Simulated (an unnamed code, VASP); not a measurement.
## InSb: VASP beside the unnamed code

```xyz
2
Lattice="0.0282 3.2738 3.2456 3.2738 0.0282 3.2456 3.3021 3.3021 0.0000" Properties=species:S:1:pos:R:3 pbc="T T T"
In    0.0000    0.0000    0.0095
Sb    1.6510    1.6510    1.6134
```

Change from the starting cell: strained cell.

Alike in both runs: functional r2SCAN; k mesh 10 × 10 × 10; occupations gaussian, width 0.1 eV; no spin polarisation.

The unnamed code relaxed the structure, and its values are those at the end. VASP's run is a single point on that final structure, the one shown.

|  | VASP | unnamed code |
| --- | --- | --- |
| version | VASP 6.6.1 | unnamed code |
| potentials or method | VASP PAW PBE potentials, release 64 (In_d, Sb) | scalar-relativistic, plane waves, PAW |
| plane-wave cutoff (eV) | 550 | 500 |
| valence electrons in the cell | 18 | 28 |

```tsv
	VASP	unnamed code	unnamed code less VASP
gap on the k mesh at the Fermi level (eV)	0.06	0.06	+0.001
least direct gap on the mesh (eV)	0.06	0.06	+0.001
pressure (GPa)	0.5	0.6	+0.04
```

VASP's potentials were made for PBE, not for r2SCAN. VASP's potentials hold 18 valence electrons a cell and the unnamed code's 28, so a difference there can come from the potentials and not from the codes. The unnamed code's warnings: stress scf threshold loose.

Neither program's run includes spin-orbit coupling.

How long it took:

- unnamed code: 64 s of wall time on 3 threads of an Intel Xeon at 2.3 GHz, started by `dft run input.yaml --threads 3 --pin off --max-ram 6144MiB --backend cpu --events-out ev --progress --plain --runs-dir out`.

Each run was timed once on a host shared with other jobs, which can slow it. The unnamed code's time covers its whole relaxation, of 3 steps. The unnamed code was a development build. These times show the scale of the cost.
